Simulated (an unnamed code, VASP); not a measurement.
**Two plane-wave programs on Tl**

```
CELL_PARAMETERS angstrom
5.72894 0.00000 0.00000
-2.86447 4.96141 0.00000
0.00000 0.00000 3.52278
ATOMIC_POSITIONS crystal
Tl 0.00000 0.00000 0.00000
Tl 0.33333 0.66667 0.50000
Tl 0.66667 0.33333 0.50000
```

Alike in both runs: task single point; functional revPBE; k mesh 7 × 7 × 10; occupations fermi-dirac, width 0.1 eV; no spin polarisation.

|  | VASP | unnamed code |
| --- | --- | --- |
| version | VASP 6.6.1 | unnamed code |
| potentials or method | VASP PAW PBE potentials, release 64 (Tl_d) | plane waves (420 eV) with PAW, scalar-relativistic |
| plane-wave cutoff (eV) | 520 | 420 |
| valence electrons in the cell | 39 | 39 |

```tsv
	VASP	unnamed code	unnamed code less VASP
pressure (GPa)	-0.1	0.0	+0.05
```

VASP's potentials were made for PBE, not for revPBE. The functional is the same, so the differences come from potentials, cutoffs and numerics.

Spin-orbit coupling is off throughout.

How long it took:

- unnamed code: 2.7 s of wall time on 2 threads of an Arm Neoverse V1.

Each time is that of a single run on a host shared with other jobs, which can slow it. A run may also have computed things that aren't shown. The unnamed code was a development build.
